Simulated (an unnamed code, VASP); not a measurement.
**CO: VASP beside the unnamed code**

The input INCAR:

```
SYSTEM = CO
ALGO = Normal ; EDIFF = 1E-6
ENCUT = 520 ; GGA = PS
ISIF = 2 ; ISMEAR = 0
LASPH = .TRUE. ; LCHARG = .FALSE.
LREAL = Auto ; LWAVE = .FALSE.
NBANDS = 54 ; NELM = 60
PREC = Accurate ; SIGMA = 0.05
```

File KPOINTS:

```
k-points
0
G
  4 4 2
  0 0 0
```

The input POSCAR:

```
CO
1.0
    0.0000000000     -5.9526445718      0.0000000000
    0.0000000000      0.0000000000     -5.9526445718
   11.9052891436     -2.4804669931      2.4804669931
C O
8 8
Direct
   -0.0093707350      0.0800733708      0.1073243410
   -0.2177207350      0.2884233708      0.6073243410
    0.5926707350      0.9073292650      0.8926756590
    0.8010207350      0.6989792650      0.3926756590
    0.1074016292      1.3218957350      0.8573243410
    0.3157516292      1.1135457350      0.3573243410
    0.2675483708      0.7324516292      0.6426756590
    0.4758983708      0.5241016292      0.1426756590
    0.6495261978      1.2014502540      0.6622558870
    0.8578761978      0.9931002540      0.1622558870
   -0.2745761978      0.7745761978      0.8377441130
   -0.0662261978      0.5662261978      0.3377441130
    0.1943747460      0.4546488022      0.9122558870
    0.4027247460      0.2462988022      0.4122558870
    0.3889252540      0.6110747460      0.0877441130
    0.1805752540      0.8194247460      0.5877441130
```

Input for the unnamed code:

```yaml
crystal:
  lattice:
    - [0.0, -5.9526445718, 0.0]
    - [0.0, 0.0, -5.9526445718]
    - [11.9052891436, -2.4804669931, 2.4804669931]
  atoms:
    - { symbol: C, position: [-0.009370735, 0.0800733708, 0.107324341] }
    - { symbol: C, position: [-0.217720735, 0.2884233708, 0.607324341] }
    - { symbol: C, position: [0.592670735, 0.907329265, 0.892675659] }
    - { symbol: C, position: [0.801020735, 0.698979265, 0.392675659] }
    - { symbol: C, position: [0.1074016292, 1.321895735, 0.857324341] }
    - { symbol: C, position: [0.3157516292, 1.113545735, 0.357324341] }
    - { symbol: C, position: [0.2675483708, 0.7324516292, 0.642675659] }
    - { symbol: C, position: [0.4758983708, 0.5241016292, 0.142675659] }
    - { symbol: O, position: [0.6495261978, 1.201450254, 0.662255887] }
    - { symbol: O, position: [0.8578761978, 0.993100254, 0.162255887] }
    - { symbol: O, position: [-0.2745761978, 0.7745761978, 0.837744113] }
    - { symbol: O, position: [-0.0662261978, 0.5662261978, 0.337744113] }
    - { symbol: O, position: [0.194374746, 0.4546488022, 0.912255887] }
    - { symbol: O, position: [0.402724746, 0.2462988022, 0.412255887] }
    - { symbol: O, position: [0.388925254, 0.611074746, 0.087744113] }
    - { symbol: O, position: [0.180575254, 0.819424746, 0.587744113] }
basis:
  ecutwfc: 420
kpoints:
  mp_grid: { grid: [4, 4, 2] }
hamiltonian:
  xc: pbesol
scf:
  occupations: { method: gaussian, width: 0.05 }
output:
  forces: true
  stress: true
  eigenvalues: true
```

Alike in both runs: task single point; functional PBEsol; k mesh 4 × 4 × 2; occupations gaussian, width 0.05 eV; no spin polarisation.

```csv
,VASP,unnamed code
version,VASP 6.6.1,unnamed code
potentials or method,"VASP PAW PBE potentials, release 64 (C, O)","scalar-relativistic, plane waves, PAW"
plane-wave cutoff (eV),520,420
valence electrons in the cell,80,80
```

|  | VASP | unnamed code | unnamed code less VASP |
| --- | --- | --- | --- |
| gap on the k mesh at the Fermi level (eV) | 6.09 | 6.09 | +0.002 |
| least direct gap on the mesh (eV) | 6.09 | 6.09 | +0.002 |
| pressure (GPa) | 1.2 | 0.1 | -1.05 |
| traceless stress, the component that is largest in VASP (GPa) | -0.08 | -0.08 | +0.002 |
| rms of the force components (eV/Å) | 0.593 | 0.051 | -0.5420 |

VASP's potentials were made for PBE, not for PBEsol. Atom by atom the forces differ by 0.600 eV/Å (rms over components). One of these differences is far larger than is usual between the two programs; its cause wasn't traced. With one functional, cell and mesh, what is left measures potentials, basis and numerics.

Noted on VASP's run: the standard files for N, O and F lose accuracy on very short bonds.

Cost of the runs:

- unnamed code: 18 s of wall time on 2 threads of an Arm Neoverse V2, started by `dft run input.yaml --threads 2 --pin off --max-ram 5120MiB --backend cpu --events-out ev --progress --plain --runs-dir out`.

Each time is that of a single run on a host shared with other jobs, which can slow it. A run may also have computed things that aren't shown. The unnamed code was a development build. These times show the scale of the cost.
